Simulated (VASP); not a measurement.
# B15P16 (a cell with a defect) in VASP: single point with PBE

Aim: the single point of B15P16 (a cell with a defect) with PBE.

Program: VASP 6.6.1. These are calculated values, not measurements. Logs are shortened: lines on timing, memory, paths and dates and some standing lists are left out, and cuts for length are marked.

## Step 1: The cell of the first run

The cell holds a defect, 31 atoms: a = 7.878 Å, b = 7.878 Å, c = 7.878 Å, α = 109.47°, β = 109.47°, γ = 109.47°.

## Step 2: Single point, PBE, collinear spin

INCAR reads:

```
  ALGO = Normal
  EDIFF = 1E-6
  ENCUT = 420
  GGA = PE
  GGA_COMPAT = F
  ISIF = 2
  ISMEAR = 0
  ISPIN = 2
  LASPH = T
  LCHARG = F
  LORBIT = 11
  LREAL = Auto
  LWAVE = F
  MAGMOM = 0.02 0.02 0.02 0.02 0.04 0.02 0.02 0.02 0.02 0.02 0.02 0.04 0.02 0.04 0.02 0.02 0.02 0.2 0.02 0.02 0.2 0.2 0.02 0.02 0.02 0.02 0.2 0.02 0.02 0.02 0.02
  NBANDS = 88
  NELM = 200
  NUPDOWN = 3.0
  PREC = Accurate
  SIGMA = 0.01
```

KPOINTS reads:

```
Automatic mesh
0
Gamma
  1 1 1
  0.25 0.25 0.25
```

POSCAR reads:

```
B15P16
1.0
   -4.5480984000      4.5480984000     -4.5480984000
    4.5480984000      4.5480984000      4.5480984000
    4.5480984000     -4.5480984000     -4.5480984000
B P
15 16
Direct
    0.0000000000      0.0000000000      0.0000000000
    0.0000000000      0.2500000000      0.7500000000
    0.0000000000      0.5000000000      0.5000000000
    0.0000000000      0.7500000000      0.2500000000
    0.2500000000      0.0000000000      0.7500000000
    0.2500000000      0.2500000000      0.5000000000
    0.2500000000      0.7500000000      0.0000000000
    0.5000000000      0.0000000000      0.5000000000
    0.5000000000      0.2500000000      0.2500000000
    0.5000000000      0.5000000000      0.0000000000
    0.5000000000      0.7500000000      0.7500000000
    0.7500000000      0.0000000000      0.2500000000
    0.7500000000      0.2500000000      0.0000000000
    0.7500000000      0.5000000000      0.7500000000
    0.7500000000      0.7500000000      0.5000000000
    0.0000000000      0.0000000000      0.7500000000
    0.0000000000      0.2500000000      0.5000000000
    0.0000000000      0.5000000000      0.2500000000
    0.0000000000      0.7500000000      0.0000000000
    0.2500000000      0.0000000000      0.5000000000
    0.2500000000      0.2500000000      0.2500000000
    0.2500000000      0.5000000000      0.0000000000
    0.2500000000      0.7500000000      0.7500000000
    0.5000000000      0.0000000000      0.2500000000
    0.5000000000      0.2500000000      0.0000000000
    0.5000000000      0.5000000000      0.7500000000
    0.5000000000      0.7500000000      0.5000000000
    0.7500000000      0.0000000000      0.0000000000
    0.7500000000      0.2500000000      0.7500000000
    0.7500000000      0.5000000000      0.5000000000
    0.7500000000      0.7500000000      0.2500000000
```

Potentials or basis: VASP PAW PBE potentials, release 64 (B, P).

On the command line:

```console
$ cat potpaw_PBE.64/B/POTCAR potpaw_PBE.64/P/POTCAR > POTCAR
$ mpirun -np 1 vasp_std > vasp.out
```

OUTCAR:

```text
EDIFF = 1E-6
   ENCUT = 420
   GGA = PE
   ISIF = 2
   ISMEAR = 0
   ISPIN = 2
   LASPH = T
   LORBIT = 11
   LREAL = Auto
   NELM = 200
   NUPDOWN = 3.0
   PREC = Accurate

 ion  position               nearest neighbor table
   1  0.000  0.000  0.000-  16 1.97  19 1.97  21 1.97  28 1.97
   2  0.000  0.250  0.750-  16 1.97  17 1.97  22 1.97  29 1.97
   3  0.000  0.500  0.500-  17 1.97  18 1.97  23 1.97  30 1.97
   4  0.000  0.750  0.250-  18 1.97  19 1.97  20 1.97  31 1.97
   5  0.250  0.000  0.750-  16 1.97  20 1.97  23 1.97  25 1.97
   6  0.250  0.250  0.500-  17 1.97  20 1.97  21 1.97  26 1.97
[... 9 lines left out ...]
  16  0.000  0.000  0.750-   1 1.97   2 1.97   5 1.97  15 1.97
  17  0.000  0.250  0.500-   2 1.97   3 1.97   6 1.97  12 1.97
  18  0.000  0.500  0.250-   3 1.97   4 1.97  13 1.97
  19  0.000  0.750  0.000-   1 1.97   4 1.97   7 1.97  14 1.97
  20  0.250  0.000  0.500-   4 1.97   5 1.97   6 1.97   8 1.97
  21  0.250  0.250  0.250-   1 1.97   6 1.97   9 1.97
  22  0.250  0.500  0.000-   2 1.97   7 1.97  10 1.97
  23  0.250  0.750  0.750-   3 1.97   5 1.97   7 1.97  11 1.97
  24  0.500  0.000  0.250-   7 1.97   8 1.97   9 1.97  12 1.97
  25  0.500  0.250  0.000-   5 1.97   9 1.97  10 1.97  13 1.97
  26  0.500  0.500  0.750-   6 1.97  10 1.97  11 1.97  14 1.97
  27  0.500  0.750  0.500-   8 1.97  11 1.97  15 1.97
  28  0.750  0.000  0.000-   1 1.97  11 1.97  12 1.97  13 1.97
  29  0.750  0.250  0.750-   2 1.97   8 1.97  13 1.97  14 1.97
  30  0.750  0.500  0.500-   3 1.97   9 1.97  14 1.97  15 1.97
  31  0.750  0.750  0.250-   4 1.97  10 1.97  12 1.97  15 1.97

  LATTYP: Found a body centered cubic cell.
 ALAT       =     9.0961968000

  Lattice vectors:

 A1 = (  -4.5480984000,   4.5480984000,  -4.5480984000)
 A2 = (   4.5480984000,   4.5480984000,   4.5480984000)
 A3 = (   4.5480984000,  -4.5480984000,  -4.5480984000)

Analysis of symmetry for initial positions (statically):
=====================================================================
 Subroutine PRICEL returns:
 Original cell was already a primitive cell.

 Routine SETGRP: Setting up the symmetry group for a
 body centered cubic supercell.

 Subroutine GETGRP returns: Found 24 space group operations
 (whereof  2 operations were pure point group operations)
 out of a pool of 48 trial point group operations.

The static configuration has the point symmetry C_1h.
 The point group associated with its full space group is T_d .

Analysis of symmetry for dynamics (positions and initial velocities):
=====================================================================
 Subroutine PRICEL returns:
 Original cell was already a primitive cell.

 Routine SETGRP: Setting up the symmetry group for a
 body centered cubic supercell.

 Subroutine GETGRP returns: Found 24 space group operations
 (whereof  2 operations were pure point group operations)
[... 198 lines left out ...]

  energy without entropy =     -194.34523247  energy(sigma->0) =     -194.34523247

 E-fermi :   6.1150     XC(G=0): -10.7743

 val. band max:        7.1189002133   @ k =   0.2500   0.2500   0.2500
 cond. band min:       7.7466170314   @ k =   0.2500   0.2500   0.2500
 fundamental gap:      0.6277168181
 Fermi energy:         7.1955287446

 spin component 1

 k-point     1 :       0.2500    0.2500    0.2500
  band No.  band energies     occupation
      1      -7.1835      1.00000
      2      -7.1835      1.00000
      3      -7.1835      1.00000
      4      -6.8126      1.00000
      5      -4.6183      1.00000
      6      -4.6183      1.00000
[... 66 lines left out ...]
     73      10.0045      0.00000
     74      10.0045      0.00000
 Fermi energy:         6.1150120292

 spin component 2

 k-point     1 :       0.2500    0.2500    0.2500
  band No.  band energies     occupation
      1      -7.1073      1.00000
      2      -7.1073      1.00000
      3      -7.1073      1.00000
      4      -6.6590      1.00000
      5      -4.5594      1.00000
      6      -4.5594      1.00000
[... 66 lines left out ...]
     73      10.0999      0.00000
     74      10.0999      0.00000
 [bands above 74 left out]

------------------------ aborting loop because EDIFF is reached ----------------------------------------

  FORCE on cell =-STRESS in cart. coord.  units (eV):
  Direction    XX          YY          ZZ          XY          YZ          ZX
  --------------------------------------------------------------------------------------
  -------------------------------------------------------------------------------------
  Total        0.0513061      0.0513061      0.0513061      0.0000000      0.0000000      0.0000000
  in kB        0.2184391      0.2184391      0.2184391      0.0000000      0.0000000      0.0000000
  external PRESSURE =       0.2184391 kB  Pullay stress =       0.0000000 kB

 VOLUME and BASIS-vectors are now :
 -----------------------------------------------------------------------------
  energy-cutoff  :      420.00
  volume of cell :      376.31
      direct lattice vectors                 reciprocal lattice vectors
    -4.548098400  4.548098400 -4.548098400     0.000000000  0.109936056 -0.109936056
     4.548098400  4.548098400  4.548098400     0.109936056  0.109936056  0.000000000
     4.548098400 -4.548098400 -4.548098400     0.109936056  0.000000000 -0.109936056

 POSITION                                       TOTAL-FORCE (eV/Angst)
 -----------------------------------------------------------------------------------
      0.00000      0.00000      0.00000         0.073311      0.073311      0.123757
      4.54810     -2.27405     -2.27405         0.073311     -0.123757     -0.073311
      4.54810      0.00000      0.00000        -0.073311      0.073311     -0.123757
      4.54810      2.27405      2.27405        -0.073311      0.123757     -0.073311
      2.27405     -2.27405     -4.54810        -0.000000      0.000000      0.000000
      2.27405      0.00000     -2.27405         0.123757      0.073311      0.073311
[... 23 lines left out ...]
      1.13702      3.41107     -3.41107         0.002224     -0.002224      0.123418
      1.13702      5.68512     -1.13702         0.002224     -0.123418      0.002224
 -----------------------------------------------------------------------------------
    total drift:                               -0.000014     -0.000014      0.000014

  FREE ENERGIE OF THE ION-ELECTRON SYSTEM (eV)
  ---------------------------------------------------
  free  energy   TOTEN  =      -194.3452324733 eV

  energy  without entropy=     -194.3452324733  energy(sigma->0) =     -194.34523247

 total charge

# of ion       s       p       d       tot
------------------------------------------
    1        0.657   1.270   0.000   1.927
    2        0.657   1.270   0.000   1.927
    3        0.657   1.270   0.000   1.927
    4        0.657   1.270   0.000   1.927
    5        0.658   1.278   0.000   1.936
    6        0.657   1.270   0.000   1.927
[... 23 lines left out ...]
   30        0.988   1.577   0.000   2.565
   31        0.988   1.577   0.000   2.565
--------------------------------------------------
tot         25.797  44.005   0.000  69.802

 magnetization (x)

# of ion       s       p       d       tot
------------------------------------------
    1        0.000   0.020   0.000   0.020
    2        0.000   0.020   0.000   0.020
    3        0.000   0.020   0.000   0.020
    4        0.000   0.020   0.000   0.020
    5        0.004   0.034   0.000   0.038
    6        0.000   0.020   0.000   0.020
[... 23 lines left out ...]
   30        0.002   0.026   0.000   0.028
   31        0.002   0.026   0.000   0.028
--------------------------------------------------
tot          0.162   1.549   0.000   1.711
```

stdout:

```text
POSCAR found type information on POSCAR B P
 POSCAR found :  2 types and      31 ions
 scaLAPACK will be used
 LDA part: xc-table for (Slater+PW92), standard interpolation
 POSCAR, INCAR and KPOINTS ok, starting setup
 FFT: planning ... GRIDC
 FFT: planning ... GRID_SOFT
 FFT: planning ... GRID
 WAVECAR not read
 entering main loop
```

It took 3.8 min on 1 thread of Intel Xeon (Emerald Rapids), shared host; peak memory 0.49 GiB.

Results:

| Item | Value |
| --- | --- |
| Free energy | -194.3452 eV |
| Pressure | 0.0 GPa |
| Largest force | 0.552 eV/Å |
| Net moment | 3.00 μB per cell |
| Site moments | B +0.02, +0.04 (each value once); P +0.03, +0.26 (each value once) μB |
| Valence electrons inside the program's atomic spheres | B 1.93, 1.94 (each value once); P 2.56, 2.52 (each value once) |

Forces in eV/Å, atoms in the order of the input:
```
B    0.073  0.073  0.124
B    0.073 -0.124 -0.073
B   -0.073  0.073 -0.124
B   -0.073  0.124 -0.073
B    0.000  0.000  0.000
B    0.124  0.073  0.073
B    0.124 -0.073 -0.073
B   -0.073 -0.073  0.124
B    0.073  0.124  0.073
B    0.073 -0.073 -0.124
B   -0.073 -0.124  0.073
B    0.000  0.000  0.000
B   -0.124  0.073 -0.073
B    0.000  0.000  0.000
B   -0.124 -0.073  0.073
P    0.123  0.002 -0.002
P   -0.002  0.123  0.002
P    0.318 -0.318  0.318
P   -0.002 -0.002 -0.123
P   -0.123 -0.002 -0.002
P   -0.318 -0.318 -0.318
P   -0.318  0.318  0.318
P   -0.123  0.002  0.002
P   -0.002 -0.123 -0.002
P    0.123 -0.002  0.002
P   -0.002  0.002  0.123
P    0.318  0.318 -0.318
P    0.002  0.123 -0.002
P    0.002  0.002 -0.123
P    0.002 -0.002  0.123
P    0.002 -0.123  0.002
```

Caveat: the k points lie up to 0.98 Å⁻¹ apart, too coarse for converged energies, forces and pressures; the moment is held away from its start; the total moment is fixed, so each spin has its own Fermi level and the state may be an excited one.
